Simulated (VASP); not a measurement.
# AgBr (Fm-3m) in VASP: further runs, part 2 of 2

VASP 6.6.1. The steps go on from the part before.

## 3. Single point, PBE

INCAR

```
PREC = Accurate
ENCUT = 500
EDIFF = 1E-6
ISMEAR = 0
SIGMA = 0.01
LREAL = False
LASPH = True
NELM = 120
ALGO = Normal
ISIF = 2
LWAVE = False
LCHARG = False
GGA = PE
NBANDS = 86
GGA_COMPAT = False
```

KPOINTS

```
Automatic mesh
0
Gamma
  4 4 4
```

POSCAR

```
AgBr
1.0
    0.0000000000      5.7403000000      5.7403000000
    5.7403000000      0.0000000000      5.7403000000
    5.7403000000      5.7403000000      0.0000000000
Ag Br
8 8
Direct
    0.0000000000      0.0000000000      0.0000000000
    0.0000000000      0.0000000000      0.5000000000
    0.0000000000      0.5000000000      0.0000000000
    0.0000000000      0.5000000000      0.5000000000
    0.5000000000      0.0000000000      0.0000000000
    0.5000000000      0.0000000000      0.5000000000
    0.5000000000      0.5000000000      0.0000000000
    0.5000000000      0.5000000000      0.5000000000
    0.2500000000      0.2500000000      0.2500000000
    0.2500000000      0.2500000000      0.7500000000
    0.2500000000      0.7500000000      0.2500000000
    0.2500000000      0.7500000000      0.7500000000
    0.7500000000      0.2500000000      0.2500000000
    0.7500000000      0.2500000000      0.7500000000
    0.7500000000      0.7500000000      0.2500000000
    0.7500000000      0.7500000000      0.7500000000
```

Potentials or basis: VASP PAW PBE potentials, release 64 (Ag, Br).

Launch:

```console
> cat potpaw_PBE.64/Ag/POTCAR potpaw_PBE.64/Br/POTCAR > POTCAR
> mpirun -np 1 vasp_std > vasp.out
```

OUTCAR:

```text
PREC = Accurate
   ENCUT = 500
   EDIFF = 1E-6
   ISMEAR = 0
   LREAL = False
   LASPH = True
   NELM = 120
   ISIF = 2
   GGA = PE

 ion  position               nearest neighbor table
   1  0.000  0.000  0.000-  10 2.87  11 2.87  12 2.87  13 2.87  14 2.87  15 2.87
   2  0.000  0.000  0.500-   9 2.87  11 2.87  12 2.87  13 2.87  14 2.87  16 2.87
   3  0.000  0.500  0.000-   9 2.87  10 2.87  12 2.87  13 2.87  15 2.87  16 2.87
   4  0.000  0.500  0.500-   9 2.87  10 2.87  11 2.87  14 2.87  15 2.87  16 2.87
[... 909 lines left out ...]
  Total        5.3751498      5.3751498      5.3751498     -0.0000000     -0.0000000     -0.0000000
  in kB       22.7649860     22.7649860     22.7649860     -0.0000000     -0.0000000     -0.0000000
  external PRESSURE =      22.7649860 kB  Pullay stress =       0.0000000 kB

 VOLUME and BASIS-vectors are now :
 -----------------------------------------------------------------------------
  energy-cutoff  :      500.00
  volume of cell :      378.30
      direct lattice vectors                 reciprocal lattice vectors
     0.000000000  5.740300000  5.740300000    -0.087103461  0.087103461  0.087103461
     5.740300000  0.000000000  5.740300000     0.087103461 -0.087103461  0.087103461
     5.740300000  5.740300000  0.000000000     0.087103461  0.087103461 -0.087103461

 POSITION                                       TOTAL-FORCE (eV/Angst)
 -----------------------------------------------------------------------------------
      0.00000      0.00000      0.00000        -0.000000     -0.000000      0.000000
      2.87015      2.87015      0.00000         0.000000      0.000000     -0.000000
      2.87015      0.00000      2.87015        -0.000000      0.000000      0.000000
      5.74030      2.87015      2.87015        -0.000000     -0.000000      0.000000
      0.00000      2.87015      2.87015         0.000000      0.000000      0.000000
      2.87015      5.74030      2.87015         0.000000     -0.000000     -0.000000
[... 8 lines left out ...]
      5.74030      5.74030      8.61045         0.000000      0.000000     -0.000000
      8.61045      8.61045      8.61045        -0.000000     -0.000000      0.000000
 -----------------------------------------------------------------------------------
    total drift:                               -0.000000     -0.000000     -0.000000

  FREE ENERGIE OF THE ION-ELECTRON SYSTEM (eV)
  ---------------------------------------------------
  free  energy   TOTEN  =       -39.8664258667 eV

  energy  without entropy=      -39.8664258667  energy(sigma->0) =      -39.86642587
```

stdout:

```text
POSCAR found type information on POSCAR AgBr
 POSCAR found :  2 types and      16 ions
 scaLAPACK will be used
 LDA part: xc-table for (Slater+PW92), standard interpolation
 POSCAR, INCAR and KPOINTS ok, starting setup
 FFT: planning ... GRIDC
 FFT: planning ... GRID_SOFT
 FFT: planning ... GRID
 WAVECAR not read
 entering main loop
```

Wall time 4.2 min (1 thread of AMD EPYC 7R43 (Zen 3), shared host); peak memory 0.53 GiB.

What came out:

- Free energy: -39.8664 eV
- Pressure: 2.3 GPa
- Band gap on the k mesh: 0.67 eV

Levels at points of the mesh, in eV from the valence-band top:
```tsv
k point	band 68	band 69	band 70	band 71	band 72	band 73	band 74	band 75	band 76	band 77
(0.00, 0.00, 0.00)	0.00	0.00	0.00	0.00	0.00	0.67	1.60	1.60	1.60	3.73
(0.50, 0.00, 0.00)	-1.09	-0.77	-0.77	-0.77	-0.77	2.88	2.88	3.41	3.41	3.41
(0.50, 0.50, 0.00)	-1.53	-0.10	-0.10	-0.10	-0.10	3.28	3.28	3.79	3.79	4.98
```

Caveat: semilocal functionals underestimate gaps, and a narrow one can read as zero. As with any semilocal functional, this PBE gap is likely too small.
